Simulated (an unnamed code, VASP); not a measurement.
**SiH2O4 in VASP and in the unnamed code**

```xyz
14
Lattice="-2.6595 0.0000 4.4744 2.6595 0.0000 4.4744 2.6595 5.2095 0.0000" Properties=species:S:1:pos:R:3 pbc="T T T"
H     0.6649    1.3024    4.3097
H     0.6649    1.3024    6.8763
H     1.9947    3.9071    4.6391
H     1.9947    3.9071    2.0725
Si    0.6649    1.3024    1.1186
Si    1.9947    3.9071    7.8302
O    -0.2266    0.5084    2.0716
O     1.5564    2.0963    2.0716
O     2.4330    2.0963    4.6400
O    -1.1032    0.5084    4.6400
O     2.8861    4.7010    6.8771
O     1.1032    3.1132    6.8771
O     0.2266    3.1132    4.3088
O     3.7627    4.7010    4.3088
```

Alike in both runs: task single point; functional r2SCAN; k mesh 6 × 6 × 6; occupations tetrahedron; no spin polarisation.

```csv
,VASP,unnamed code
version,VASP 6.6.1,unnamed code
potentials or method,"VASP PAW PBE potentials, release 64 (H, Si, O)",PAW plane waves
plane-wave cutoff (eV),520,500
valence electrons in the cell,60,60
```

|  | VASP | unnamed code | unnamed code less VASP |
| --- | --- | --- | --- |
| pressure (GPa) | 13.9 | 13.8 | -0.15 |
| traceless stress, the component that is largest in VASP (GPa) | -20.29 | -20.14 | +0.150 |
| rms of the force components (eV/Å) | 2.408 | 2.373 | -0.0355 |

VASP's potentials were made for PBE, not for r2SCAN. Atom by atom the forces differ by 0.036 eV/Å (rms over components). The functional is the same, so the differences come from potentials, cutoffs and numerics. The unnamed code's warnings: band table not solved further, product built on unsolved table, tetrahedron derivatives may miss energy slope.
